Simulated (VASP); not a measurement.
# CoSi16 (a cell with a defect): relaxation of the atoms with PBE

System: CoSi16 (a cell with a defect).

```xyz
17
Lattice="0.0000 5.4300 5.4300 5.4300 0.0000 5.4300 5.4300 5.4300 0.0000" Properties=species:S:1:pos:R:3 pbc="T T T"
Si    0.0000    0.0000    0.0000
Si    1.3575    1.3575    1.3575
Si    2.7150    2.7150    0.0000
Si    4.0725    4.0725    1.3575
Si    2.7150    0.0000    2.7150
Si    4.0725    1.3575    4.0725
Si    5.4300    2.7150    2.7150
Si    6.7875    4.0725    4.0725
Si    0.0000    2.7150    2.7150
Si    1.3575    4.0725    4.0725
Si    2.7150    5.4300    2.7150
Si    4.0725    6.7875    4.0725
Si    2.7150    2.7150    5.4300
Si    4.0725    4.0725    6.7875
Si    5.4300    5.4300    5.4300
Si    6.7875    6.7875    6.7875
Co    5.4267    2.7281    5.4984
```

```yaml
Program: VASP 6.6.1
Task: relaxation of the atoms
Functional: PBE
Potentials_or_basis: VASP PAW PBE potentials, release 64 (Si, Co)
Cutoff: 520 eV
k_mesh: 2 × 2 × 2
Occupations: fermi-dirac, width 0.05 eV
Spin: collinear spin, ferromagnetic start
Starting_moments: "[0.0, 0.0, 0.0, 0.0, 0.0, 0.0, 0.0, 0.0, 0.0, 0.0, 0.0, 0.0, 0.0, 0.0, 0.0, 0.0, 1.0] μB"
Dipole_correction: no
Further_INCAR_settings: LREAL = Auto; ALGO = Normal; EDIFF = 1e-06; IBRION = 2; EDIFFG = -0.08; NSW = 45
```

| Item | Value |
| --- | --- |
| Energy gained by relaxing | 2.3 meV/atom |
| Ionic steps | 6 |
| Pressure after relaxing | 2.2 GPa |
| Largest force after relaxing | 0.066 eV/Å |
| Net moment | 1.24 μB per cell |
| Site moments | Si +0.01, +0.03, -0.00, +0.00 (each value once); Co +0.92 μB |
| Valence electrons inside the program's atomic spheres | Si 1.68, 1.70, 1.69, 1.71 (each value once); Co 8.31 |

Forces in eV/Å, atoms in the order of the input:
```
Si   0.010 -0.014  0.004
Si   0.001  0.001  0.015
Si   0.014 -0.010  0.003
Si   0.007 -0.009 -0.016
Si   0.003 -0.003 -0.009
Si   0.008  0.011  0.022
Si   0.002  0.000 -0.015
Si  -0.008 -0.005  0.019
Si  -0.002  0.001  0.014
Si  -0.015 -0.016  0.005
Si   0.000  0.001  0.005
Si   0.016  0.014  0.006
Si  -0.014  0.011  0.007
Si  -0.006  0.007  0.018
Si  -0.011  0.013  0.005
Si  -0.009  0.007 -0.018
Co   0.003 -0.012 -0.065
```

The path:
| step | energy change (eV) | largest force (eV/Å) | pressure (GPa) |
| --- | --- | --- | --- |
| 1 | 0.0000 | 0.7118 | 2.44 |
| 2 | -0.0365 | 0.1376 | 2.19 |
| 3 | -0.0365 | 0.1439 | 2.17 |
| 4 | -0.0382 | 0.1122 | 2.19 |
| 5 | -0.0386 | 0.1097 | 2.19 |
| 6 | -0.0397 | 0.0659 | 2.18 |

Final structure:
```cif
data_structure
_symmetry_space_group_name_H-M 'P 1'
_symmetry_Int_Tables_number 1
_cell_length_a 7.6792
_cell_length_b 7.6792
_cell_length_c 7.6792
_cell_angle_alpha 60.000
_cell_angle_beta 60.000
_cell_angle_gamma 60.000
_cell_volume 320.21
loop_
_atom_site_label
_atom_site_type_symbol
_atom_site_fract_x
_atom_site_fract_y
_atom_site_fract_z
_atom_site_occupancy
Si1 Si 0.00011 0.00021 0.00001 1
Si2 Si 0.12317 0.13006 0.12336 1
Si3 Si 0.00013 0.00016 0.49970 1
Si4 Si 0.12728 0.12422 0.62425 1
Si5 Si 0.00139 0.50081 0.99904 1
Si6 Si 0.12402 0.62406 0.12427 1
Si7 Si 0.99998 0.49997 0.50006 1
Si8 Si 0.12389 0.62393 0.62801 1
Si9 Si 0.50000 0.99985 0.00009 1
Si10 Si 0.62418 0.12419 0.12747 1
Si11 Si 0.49991 0.99993 0.50006 1
Si12 Si 0.62417 0.12418 0.62415 1
Si13 Si 0.50026 0.50012 0.00004 1
Si14 Si 0.63068 0.62299 0.12314 1
Si15 Si 0.50022 0.50014 0.49961 1
Si16 Si 0.62420 0.62731 0.62425 1
Co1 Co 0.25420 0.75266 0.24709 1
```

Levels at points of the mesh, in eV from the Fermi level:
Spin up:
| k point | band 35 | band 36 | band 37 | band 38 | band 39 | band 40 |
| --- | --- | --- | --- | --- | --- | --- |
| (0.00, 0.00, 0.00) | -0.41 | -0.27 | -0.25 | -0.23 | 0.44 | 0.44 |
| (0.50, 0.00, 0.00) | -0.94 | -0.47 | -0.47 | 0.59 | 1.14 | 1.22 |
| (0.00, 0.50, 0.00) | -0.94 | -0.47 | -0.46 | 0.60 | 1.13 | 1.22 |
| (0.00, 0.00, 0.50) | -0.95 | -0.46 | -0.45 | 0.60 | 1.12 | 1.22 |
| (0.50, 0.50, 0.50) | -0.96 | -0.46 | -0.45 | 0.60 | 1.11 | 1.22 |
| (0.50, 0.50, 0.00) | -1.09 | -1.05 | -0.39 | 0.65 | 1.11 | 1.94 |
| (0.00, 0.50, 0.50) | -1.07 | -1.07 | -0.39 | 0.65 | 1.11 | 1.93 |
| (0.50, 0.00, 0.50) | -1.08 | -1.07 | -0.39 | 0.65 | 1.11 | 1.93 |
Spin down:
| k point | band 32 | band 33 | band 34 | band 35 | band 36 | band 37 | band 38 | band 39 |
| --- | --- | --- | --- | --- | --- | --- | --- | --- |
| (0.00, 0.00, 0.00) | -1.05 | -0.35 | -0.21 | -0.19 | -0.17 | 0.09 | 0.09 | 0.68 |
| (0.50, 0.00, 0.00) | -1.21 | -1.20 | -0.63 | -0.60 | 0.03 | 0.03 | 0.64 | 1.19 |
| (0.00, 0.50, 0.00) | -1.21 | -1.20 | -0.63 | -0.59 | 0.03 | 0.03 | 0.64 | 1.18 |
| (0.00, 0.00, 0.50) | -1.21 | -1.19 | -0.62 | -0.59 | 0.03 | 0.03 | 0.65 | 1.16 |
| (0.50, 0.50, 0.50) | -1.21 | -1.19 | -0.62 | -0.59 | 0.03 | 0.03 | 0.65 | 1.16 |
| (0.50, 0.50, 0.00) | -1.64 | -1.39 | -0.70 | -0.67 | -0.59 | 0.40 | 0.75 | 1.21 |
| (0.00, 0.50, 0.50) | -1.64 | -1.38 | -0.69 | -0.69 | -0.59 | 0.40 | 0.75 | 1.21 |
| (0.50, 0.00, 0.50) | -1.64 | -1.38 | -0.69 | -0.68 | -0.59 | 0.40 | 0.75 | 1.21 |

It took 5.1 min on 4 MPI ranks on Intel(R) Xeon(R) 6975P-C (Granite Rapids), with other jobs on the host, peak memory 0.46 GiB a rank.

Caveat: the k points lie up to 0.50 Å⁻¹ apart; the relaxation stopped at a loose force limit of 0.08 eV/Å, so its end isn't a converged minimum.
